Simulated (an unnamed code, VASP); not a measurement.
## HfN: VASP beside the unnamed code

```
CELL_PARAMETERS angstrom
3.18308 0.00000 0.00000
0.00000 4.50155 0.00000
0.00000 0.00000 24.54923
ATOMIC_POSITIONS crystal
Hf 0.50000 0.00000 0.30908
Hf 0.00000 0.50000 0.36763
Hf 0.50000 0.00000 0.43424
Hf 0.00000 0.50000 0.50000
Hf 0.50000 0.00000 0.56576
Hf 0.00000 0.50000 0.63237
Hf 0.50000 0.00000 0.69092
N 0.50000 0.50000 0.30912
N 0.00000 0.00000 0.36891
N 0.50000 0.50000 0.43602
N 0.00000 0.00000 0.50000
N 0.50000 0.50000 0.56398
N 0.00000 0.00000 0.63109
N 0.50000 0.50000 0.69088
```

Alike in both runs: functional PBEsol; k mesh 11 × 8 × 1; occupations gaussian, width 0.1 eV; no spin polarisation.

The unnamed code relaxed the structure, and its values are those at the end. VASP's run is a single point on that final structure, the one shown.

|  | VASP | unnamed code |
| --- | --- | --- |
| version | VASP 6.6.1 | unnamed code |
| potentials or method | VASP PAW PBE potentials, release 64 (Hf_pv, N), cutoff 520 eV | scalar-relativistic, plane waves, PAW |
| valence electrons in the cell | 105 | 217 |

|  | VASP | unnamed code | unnamed code less VASP |
| --- | --- | --- | --- |
| gap on the k mesh at the Fermi level (eV) | none | none | - |
| rms of the force components (eV/Å) | 0.027 | 0.007 | -0.0200 |
| work function, face that differs most (eV) | 3.59 | 3.58 | -0.011 |

VASP's potentials were made for PBE, not for PBEsol. A gap of «none» marks a metal or a gap that the smearing closes. VASP's potentials hold 105 valence electrons a cell and the unnamed code's 217, so a difference there can come from the potentials and not from the codes.

Spin-orbit coupling is off throughout.

Run times:

- unnamed code: 8.4 min of wall time on 2 threads of an Arm Neoverse V1, started by `dft run input.yaml --threads 2 --pin off --max-ram 5120MiB --backend cpu --events-out ev --progress --plain --runs-dir out`.

Each run was timed once on a host shared with other jobs, which can slow it. The unnamed code's time covers its whole relaxation, of 4 steps. The unnamed code was a development build. These times show the scale of the cost.
